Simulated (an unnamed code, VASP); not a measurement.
**One calculation of BaTiO3, two programs**

```xyz
5
Lattice="3.7289 -0.4219 0.0224 -0.2845 3.2755 3.1101 0.3164 -2.7537 2.5899" Properties=species:S:1:pos:R:3 pbc="T T T"
Ba    0.0458    0.5154    5.6877
Ti    1.8813    0.0598    2.9237
O     3.7392   -0.1702    2.8371
O     2.0361   -1.3068    4.1468
O     1.7315    1.6712    4.3891
```

Alike in both runs: functional PBE; k mesh 7 × 6 × 7; occupations fermi-dirac, width 0.05 eV; no spin polarisation.

|  | VASP | unnamed code |
| --- | --- | --- |
| version | VASP 6.6.1 | unnamed code |
| potentials or method | VASP PAW PBE potentials, release 64 (Ba_sv, Ti_sv, O) | unnamed-code PAW |
| plane-wave cutoff (eV) | 520 | 420 |
| valence electrons in the cell | 40 | 40 |
| task | single point | band structure |

|  | VASP | unnamed code | unnamed code less VASP |
| --- | --- | --- | --- |
| gap on the k mesh at the Fermi level (eV) | 0.53 | 0.61 | +0.086 |
| least direct gap on the mesh (eV) | 0.64 | 0.70 | +0.064 |
| pressure (GPa) | 20.0 | 17.4 | -2.64 |
| traceless stress, the component that is largest in VASP (GPa) | 27.46 | 25.96 | -1.500 |
| rms of the force components (eV/Å) | 0.277 | 0.265 | -0.0120 |

Atom by atom the forces differ by 0.019 eV/Å (rms over components).

Spin-orbit coupling is off throughout.

Cost of the runs:

|  | VASP | unnamed code |
| --- | --- | --- |
| wall time | not given | 33 s |
| run on | 1 core | 2 threads |
| processor | Intel Xeon Platinum 8259CL (Skylake/Cascade Lake) | Arm Neoverse V1 |
| launch command | `mpirun -np 1 vasp_std > vasp.out` | `dft run input.yaml --threads 2 --pin off --max-ram 5632MiB --backend cpu --events-out ev --progress --plain --runs-dir out` |

Each time is that of a single run on a shared host, so it is rough. A run may also have computed things that aren't shown. The unnamed code was a development build. These times show the scale of the cost.
